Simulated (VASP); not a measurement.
# Sc4PbF2 (P6/mmm) in VASP: notebook, part 2 of 3

VASP 6.6.1.

**3. Single point, PBE**

This run uses another cell than the first one, of 32.24 Å³/atom.

The input, INCAR:

```
SYSTEM = Sc4PbF2
PREC = Accurate
ENCUT = 520
EDIFF = 1E-6
ISMEAR = 0
SIGMA = 0.1
LREAL = .FALSE.
LASPH = .TRUE.
NELM = 100
ALGO = Normal
ISIF = 2
LWAVE = .FALSE.
LCHARG = .FALSE.
GGA = PE
NBANDS = 45
```

The input, KPOINTS:

```
regular mesh
0
G
  6 6 4
  0 0 0
```

The input, POSCAR:

```
Sc4PbF2
1.0
    6.9186713251      0.0000000000      0.0000000000
   -3.4593356626      5.9917451280      0.0000000000
    0.0000000000      0.0000000000      5.4438807487
Sc Pb F
4 1 2
Direct
    0.5000000000      0.0000000000      0.0000000000
    0.0000000000      0.5000000000      0.0000000000
    0.5000000000      0.5000000000      0.0000000000
    0.0000000000      0.0000000000      0.5000000000
    0.0000000000      0.0000000000      0.0000000000
    0.3333333333      0.6666666667      0.0000000000
    0.6666666667      0.3333333333      0.0000000000
```

Potentials or basis: VASP PAW PBE potentials, release 64 (Sc_sv, Pb_d, F).

The run is started by

```bash
> cat potpaw_PBE.64/Sc_sv/POTCAR potpaw_PBE.64/Pb_d/POTCAR potpaw_PBE.64/F/POTCAR > POTCAR
> mpirun -np 1 vasp_std > vasp.out
```

It took 2.5 min on 1 thread of Intel Xeon Platinum 8559C (Emerald Rapids), shared host; peak memory 0.44 GiB.

Results (log left out):

| Quantity | Value |
| --- | --- |
| Free energy | -37.8393 eV |
| Pressure | 0.1 GPa |
| Band gap on the k mesh | zero (bands 36 and 37 overlap by 0.46 eV) |

Stress tensor (GPa, compression positive):
```
 0.25  0.00  0.00
 0.00  0.25  0.00
 0.00  0.00 -0.11
```

Levels at points of the mesh, in eV from the Fermi level:
```tsv
k point	band 33	band 34	band 35	band 36	band 37	band 38	band 39	band 40
(0.00, 0.00, 0.00)	-1.45	-0.70	-0.70	-0.51	-0.18	-0.18	0.42	0.48
(0.50, 0.00, 0.00)	-1.00	-0.96	-0.30	0.14	0.47	0.49	0.51	0.55
(0.00, 0.00, 0.50)	-1.66	-0.40	-0.40	-0.34	-0.30	-0.30	-0.01	0.61
(0.50, 0.00, 0.50)	-2.19	-0.11	-0.02	0.00	0.27	0.28	0.47	0.48
```

Caveat: spin-orbit coupling is left out, which moves the levels of the heavy elements.

**4. Single point, PBE**

This run uses another cell than the first one, of 32.24 Å³/atom.

The input, INCAR:

```
ALGO = Normal ; EDIFF = 1E-7
ENCUT = 520 ; GGA = PE
ISIF = 2 ; ISMEAR = 0
LASPH = T ; LCHARG = T
LELF = T ; LREAL = F
LVHAR = T ; LWAVE = F
NBANDS = 45 ; NELM = 60
PREC = Accurate ; SIGMA = 0.1
```

The input, KPOINTS:

```
k-points
0
Gamma
  6 6 8
```

POSCAR is that of step 3.

Potentials or basis: VASP PAW PBE potentials, release 64 (Sc_sv, Pb_d, F).

The run is started by

```bash
> cat potpaw_PBE.64/Sc_sv/POTCAR potpaw_PBE.64/Pb_d/POTCAR potpaw_PBE.64/F/POTCAR > POTCAR
> mpirun -np 1 vasp_std > vasp.out
```

OUTCAR:

```text
EDIFF = 1E-7
   ENCUT = 520
   GGA = PE
   ISIF = 2
   ISMEAR = 0
   LASPH = T
   LREAL = F
   NELM = 60
   PREC = Accurate

 ion  position               nearest neighbor table
   1  0.500  0.000  0.000-   6 2.00   7 2.00   5 3.46   5 3.46
   2  0.000  0.500  0.000-   6 2.00   7 2.00   5 3.46   5 3.46
   3  0.500  0.500  0.000-   6 2.00   7 2.00   5 3.46   5 3.46
   4  0.000  0.000  0.500-   5 2.72   5 2.72
   5  0.000  0.000  0.000-   4 2.72   4 2.72   3 3.46   3 3.46   1 3.46   1 3.46   2 3.46   2 3.46

   6  0.333  0.667  0.000-   2 2.00   1 2.00   3 2.00
   7  0.667  0.333  0.000-   2 2.00   1 2.00   3 2.00

  LATTYP: Found a hexagonal cell.
 ALAT       =     6.9186713251
 C/A-ratio  =     0.7868390465

  Lattice vectors:

 A1 = (   6.9186713251,   0.0000000000,   0.0000000000)
 A2 = (  -3.4593356626,   5.9917451280,   0.0000000000)
 A3 = (   0.0000000000,   0.0000000000,   5.4438807487)

Analysis of symmetry for initial positions (statically):
=====================================================================
 Subroutine PRICEL returns:
 Original cell was already a primitive cell.

 Routine SETGRP: Setting up the symmetry group for a
 hexagonal supercell.

 Subroutine GETGRP returns: Found 24 space group operations
 (whereof 24 operations were pure point group operations)
 out of a pool of 24 trial point group operations.

The static configuration has the point symmetry D_6h.

Analysis of symmetry for dynamics (positions and initial velocities):
=====================================================================
 Subroutine PRICEL returns:
 Original cell was already a primitive cell.

 Routine SETGRP: Setting up the symmetry group for a
 hexagonal supercell.

 Subroutine GETGRP returns: Found 24 space group operations
 (whereof 24 operations were pure point group operations)
 out of a pool of 24 trial point group operations.

The dynamic configuration has the point symmetry D_6h.

 Subroutine INISYM returns: Found 24 space group operations
 (whereof 24 operations are pure point group operations),
 and found     1 'primitive' translations

----------------------------------------------------------------------------------------

                                     Primitive cell

  volume of cell :     225.6756

  direct lattice vectors                    reciprocal lattice vectors
     6.918671325  0.000000000  0.000000000     0.144536422  0.083448142  0.000000000
    -3.459335663  5.991745128  0.000000000     0.000000000  0.166896285  0.000000000
     0.000000000  0.000000000  5.443880749     0.000000000  0.000000000  0.183692488

  length of vectors
     6.918671325  6.918671325  5.443880749     0.166896285  0.166896285  0.183692488

  position of ions in fractional coordinates (direct lattice)
     0.500000000  0.000000000  0.000000000
     0.000000000  0.500000000  0.000000000
     0.500000000  0.500000000  0.000000000
     0.000000000  0.000000000  0.500000000
     0.000000000  0.000000000  0.000000000
     0.333333333  0.666666667  0.000000000
     0.666666667  0.333333333  0.000000000

  ion indices of the primitive-cell ions
   primitive index   ion index
                 1           1
                 2           2
                 3           3
[... 28 lines left out ...]

 Found     35 irreducible k-points:

 Following reciprocal coordinates:
            Coordinates               Weight
  0.000000  0.000000  0.000000      1.000000
  0.166667  0.000000  0.000000      6.000000
  0.333333  0.000000  0.000000      6.000000
  0.500000  0.000000  0.000000      3.000000
  0.166667  0.166667  0.000000      6.000000
  0.333333  0.166667  0.000000     12.000000
[... 16 lines left out ...]
  0.166667  0.000000  0.375000     12.000000
  0.333333  0.000000  0.375000     12.000000
 [... further k-points ...]
   k-points           NKPTS =     35   k-points in BZ     NKDIM =     35   number of bands    NBANDS=     45
   number of dos      NEDOS =    301   number of ions     NIONS =      7
   total plane-waves  NPLWV = 116640
   dimension x,y,z NGX =    54 NGY =   54 NGZ =   40
   dimension x,y,z NGXF=   108 NGYF=  108 NGZF=   80
   ions per type =               4   1   2
   NGX,Y,Z   is equivalent  to a cutoff of  12.98, 12.98, 12.22 a.u.
   NGXF,Y,Z  is equivalent  to a cutoff of  25.95, 25.95, 24.43 a.u.
 SYSTEM =  unknown system
   PREC   = accura    normal or accurate (medium, high low for compatibility)
   ISTART =      0    job   : 0-new  1-cont  2-samecut
   ICHARG =      2    charge: 1-file 2-atom 10-const
   ISPIN  =      1    spin polarized calculation?
   LNONCOLLINEAR =      F non collinear calculations
   LSORBIT =      F    spin-orbit coupling
   LASPH  =      T    aspherical Exc in radial PAW
   ENCUT  =  520.0 eV  38.22 Ry    6.18 a.u.  12.86 12.86 10.12*2*pi/ulx,y,z
   NELM   =     60;   NELMIN=  2; NELMDL= -5     # of ELM steps
   EDIFF  = 0.1E-06   stopping-criterion for ELM
   LREAL  =      F    real-space projection
   EDIFFG = 0.1E-05   stopping-criterion for IOM
   NSW    =      0    number of steps for IOM
   IBRION =     -1    ionic relax: 0-MD 1-quasi-New 2-CG
   NFREE  =      0    steps in history (QN), initial steepest desc. (CG)
   ISIF   =      2    stress and relaxation
   ISYM   =      2    0-nonsym 1-usesym 2-fastsym
   POTIM  = 0.5000    time-step for ionic-motion
   TEBEG  =    0.0;   TEEND  =   0.0 temperature during run
   PSTRESS=    0.0 pullay stress
   NELECT =      72.0000    total number of electrons
   NUPDOWN=      -1.0000    fix difference up-down
   EMIN   =  10.00;   EMAX   =-10.00  energy-range for DOS
   EFERMI =   0.00;   METHOD = LEGACY
   ISMEAR =     0;   SIGMA  =   0.10  broadening in eV -4-tet -1-fermi 0-gaus
   EFERMI_NEDOS =   21; number of points for ismear=-14 and -15
   IALGO  =     38    algorithm
   IMIX   =      4    mixing-type and parameters
     AMIX     =   0.40;   BMIX     =  1.00
     AMIX_MAG =   1.60;   BMIX_MAG =  1.00
  volume/ion in A,a.u.               =      32.24       217.56
  Fermi-wavevector in a.u.,A,eV,Ry     =   1.118641  2.113925 17.025759  1.251358
  Thomas-Fermi vector in A             =   2.255274
   LORBIT       =      0    0 simple, 1 ext, 2 COOP (PROOUT), +10 PAW based schemes
   GGA     = PE    functional components
   LHFCALC =     F    Hartree Fock is set to
   AEXX    =    0.0000 exact exchange contribution
   IVDW    =     0    specifies the selected vdW correction
   LEPSILON=     F    determine dielectric tensor
   LRPA    =     F    only Hartree local field effects (RPA)
 non-spin polarized calculation
 Gauss-broadening in eV      SIGMA  =   0.10
  energy-cutoff  :      520.00
  volume of cell :      225.68
 maximum number of plane-waves:      6108
 NGX is ok and might be reduce to    54

 number of electron      71.9999970 magnetization

 Free energy of the ion-electron system (eV)
  ---------------------------------------------------
  ext. energy  EPLUGINS =         0.00000000
  ---------------------------------------------------
  free energy    TOTEN  =       -37.85014020 eV

  energy without entropy =      -37.79263099  energy(sigma->0) =      -37.82138559

 E-fermi :   2.2614     XC(G=0):  -7.9233

 val. band max:        2.2600501658   @ k =   0.5000   0.0000   0.5000
 cond. band min:       2.2663127255   @ k =   0.5000   0.0000   0.3750
 fundamental gap:      0.0062625597
 Fermi energy:         2.2614082436

 k-point     1 :       0.0000    0.0000    0.0000
  band No.  band energies     occupation
      1     -48.7639      2.00000
      2     -48.7349      2.00000
      3     -48.7349      2.00000
      4     -48.3620      2.00000
      5     -29.0737      2.00000
      6     -27.6326      2.00000
[... 1141 lines left out ...]
     44       3.2452      0.00000
     45       3.3337      0.00000

 [... further k-points ...]
[... 5 lines left out ...]
  --------------------------------------------------------------------------------------
  -------------------------------------------------------------------------------------
  Total        0.3524542      0.3524542     -0.0749965     -0.0000000     -0.0000000     -0.0000000
  in kB        2.5022378      2.5022378     -0.5324354     -0.0000000     -0.0000000     -0.0000000
  external PRESSURE =       1.4906801 kB  Pullay stress =       0.0000000 kB

 VOLUME and BASIS-vectors are now :
 -----------------------------------------------------------------------------
  energy-cutoff  :      520.00
  volume of cell :      225.68
      direct lattice vectors                 reciprocal lattice vectors
     6.918671325  0.000000000  0.000000000     0.144536422  0.083448142  0.000000000
    -3.459335663  5.991745128  0.000000000     0.000000000  0.166896285  0.000000000
     0.000000000  0.000000000  5.443880749     0.000000000  0.000000000  0.183692488

 POSITION                                       TOTAL-FORCE (eV/Angst)
 -----------------------------------------------------------------------------------
      3.45934      0.00000      0.00000         0.000000      0.000000     -0.000000
     -1.72967      2.99587      0.00000         0.000000      0.000000     -0.000000
      1.72967      2.99587      0.00000         0.000000      0.000000     -0.000000
      0.00000      0.00000      2.72194         0.000000      0.000000     -0.000000
      0.00000      0.00000      0.00000         0.000000      0.000000     -0.000000
     -0.00000      3.99450      0.00000        -0.000000      0.000000      0.000000
      3.45934      1.99725      0.00000         0.000000      0.000000     -0.000000
 -----------------------------------------------------------------------------------
    total drift:                                0.000000      0.000000     -0.000000

  FREE ENERGIE OF THE ION-ELECTRON SYSTEM (eV)
  ---------------------------------------------------
  free  energy   TOTEN  =       -37.8501402014 eV

  energy  without entropy=      -37.7926309859  energy(sigma->0) =      -37.82138559
```

Run time: 4.1 min. Hardware: 1 thread of Intel Xeon Platinum 8559C (Emerald Rapids), shared host; peak memory 0.52 GiB.

What came out:

| Item | Value |
| --- | --- |
| Free energy | -37.8501 eV |
| Pressure | 0.1 GPa |
| Band gap on the k mesh | zero (bands 36 and 37 overlap by 0.46 eV) |

Caveat: spin-orbit coupling is left out, which moves the levels of the heavy elements.

(Part 2 of 3 ends here.)

The gap in the log of VASP goes by the Fermi energy; the results here count the filled bands.